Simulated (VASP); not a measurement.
**AlC: single point with PBE**

Crystal: AlC.

```
CELL_PARAMETERS angstrom
3.11455 0.00000 0.00000
-1.55727 2.69728 0.00000
0.00000 0.00000 5.79678
ATOMIC_POSITIONS crystal
Al 0.66667 0.33333 0.70396
Al 0.33333 0.66667 0.29604
C 0.00000 0.00000 0.11585
C 0.00000 0.00000 0.88415
```

```
Program                : VASP 6.6.1
Task                   : single point
Functional             : PBE
Potentials or basis    : VASP PAW PBE potentials, release 64 (Al, C)
Cutoff                 : 600 eV
k mesh                 : 6 × 6 × 4
Occupations            : gaussian, width 0.1 eV
Spin                   : no spin polarisation
Dipole correction      : no
Further INCAR settings : ALGO = Normal; EDIFF = 1e-06; NBANDS = 15
```

| Property | Result |
| --- | --- |
| Pressure | 0.0 GPa |
| Largest force | 0.050 eV/Å |
| Band gap on the k mesh | zero (bands 7 and 8 overlap by 3.63 eV) |

Forces in eV/Å, atoms in the order of the input:
```
Al   0.000  0.000  0.012
Al   0.000  0.000 -0.012
C    0.000  0.000  0.050
C    0.000  0.000 -0.050
```

Stress tensor (GPa, compression positive):
```
-0.07  0.00  0.00
 0.00 -0.07  0.00
 0.00  0.00  0.01
```

Levels at points of the mesh, in eV from the Fermi level:
```
           k point  band 5  band 6  band 7  band 8  band 9  band 10
(0.00, 0.00, 0.00)   -2.05   -2.05    3.00    3.00    3.91     5.63
(0.50, 0.00, 0.00)   -3.26   -3.21   -2.13    0.93    1.60     4.56
(0.00, 0.00, 0.50)   -2.02   -2.02    2.87    2.87    5.10     6.06
(0.50, 0.00, 0.50)   -4.77   -3.17   -0.16    0.71    1.26     4.17
```

Wall time 16 s on 1 thread of Intel(R) Xeon(R) Processor (Emerald Rapids), with other jobs on the host, peak memory 0.18 GiB.

Caveat: the k points lie up to 0.39 Å⁻¹ apart, too coarse for converged energies and pressures of a metal.
